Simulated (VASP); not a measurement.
A run of VASP 6.6.1:

The input INCAR:

```
SYSTEM = DyBe
PREC = Accurate
ENCUT = 600
EDIFF = 1E-7
ISMEAR = 0
SIGMA = 0.2
LREAL = .FALSE.
LASPH = .TRUE.
NELM = 200
ALGO = Normal
ISIF = 3
LWAVE = .FALSE.
LCHARG = .FALSE.
GGA = PE
IBRION = 2
NSW = 36
EDIFFG = -0.08
GGA_COMPAT = .FALSE.
NELMIN = 4
LMAXMIX = 6
```

The input KPOINTS:

```
regular mesh
0
G
  5 5 4
  0 0 0
```

The input POSCAR:

```
DyBe
1.0
    4.3144432300      0.0000000000      0.0000000000
   -2.1572216100      3.7364174400      0.0000000000
    0.0000000000      0.0000000000      4.6241415300
Dy Be
2 2
Direct
    0.3333333300      0.6666666700      0.2500000000
    0.6666666700      0.3333333300      0.7500000000
    0.0000000000      0.0000000000      0.0000000000
    0.0000000000      0.0000000000      0.5000000000
```

Potentials or basis: VASP PAW PBE potentials, release 64 (Dy_3, Be), 4f in core.

Launch:

```bash
$ cat potpaw_PBE.64/Dy_3/POTCAR potpaw_PBE.64/Be/POTCAR > POTCAR
$ mpirun -np 1 vasp_std > vasp.out
```

Hardware: 1 thread of Intel(R) Xeon(R) 6975P-C (Granite Rapids), with other jobs on the host.

**Question.** Estimate the wall time of this run.

**Answer.** Run time: 83 s on 1 thread of Intel(R) Xeon(R) 6975P-C (Granite Rapids), on a shared host, peak memory 0.24 GiB. Counts: scf iterations 75, k points 15, ion steps 8.
